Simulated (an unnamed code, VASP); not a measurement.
## BaF2, level by level in two programs

```
Ba F
1.0
     0.00000    3.10005    3.10005
     3.10005    0.00000    3.10005
     3.10005    3.10005    0.00000
Ba F
1 2
Direct
  0.00000 0.00000 0.00000
  0.75000 0.75000 0.75000
  0.25000 0.25000 0.25000
```

Single points on this cell with VASP 6.6.1 and the unnamed code. Each row is one pair of runs. Alike in all rows: spin: off; k mesh: 8 × 8 × 8; VASP's potentials, cutoff: VASP PAW PBE potentials, release 64 (Ba_sv, F), 600 eV; the unnamed code's potentials, cutoff: unnamed-code PAW, 420 eV.

```tsv
level	smearing	gap on the k mesh at the Fermi level (eV), VASP	gap on the k mesh at the Fermi level (eV), the unnamed code	least direct gap on the mesh (eV), VASP	least direct gap on the mesh (eV), the unnamed code	pressure (GPa), VASP	pressure (GPa), the unnamed code
PBE	gaussian, width 0.016 eV	6.76	6.83	6.84	6.93	2.3	1.3
PBE	gaussian, width 0.017 eV	6.76	6.83	6.84	6.93	2.3	1.3
PBE	gaussian, width 0.018 eV	6.76	6.83	6.84	6.93	2.3	1.3
PBE	gaussian, width 0.019 eV	6.76	6.83	6.84	6.93	2.3	1.3
PBE	gaussian, width 0.02 eV	6.76	6.83	6.84	6.93	2.3	1.3
PBE	gaussian, width 0.021 eV	6.76	?	6.84	?	2.3	?
PBE	gaussian, width 0.022 eV	6.76	6.83	6.84	6.93	2.3	1.3
PBE	gaussian, width 0.023 eV	6.76	6.83	6.84	6.93	2.3	1.3
```

Question: Fill in what the unnamed code gave in row 6.

Answer: gap on the k mesh at the Fermi level (eV): 6.83; least direct gap on the mesh (eV): 6.93; pressure (GPa): 1.3.

Spin-orbit coupling is off throughout.

Wall times: PBE single point in the unnamed code (8 runs), 0.39 to 0.48 s each on 2 threads of AMD EPYC 9R45 (Zen 5). The hosts were shared, so the times are rough. The unnamed code was a development build.
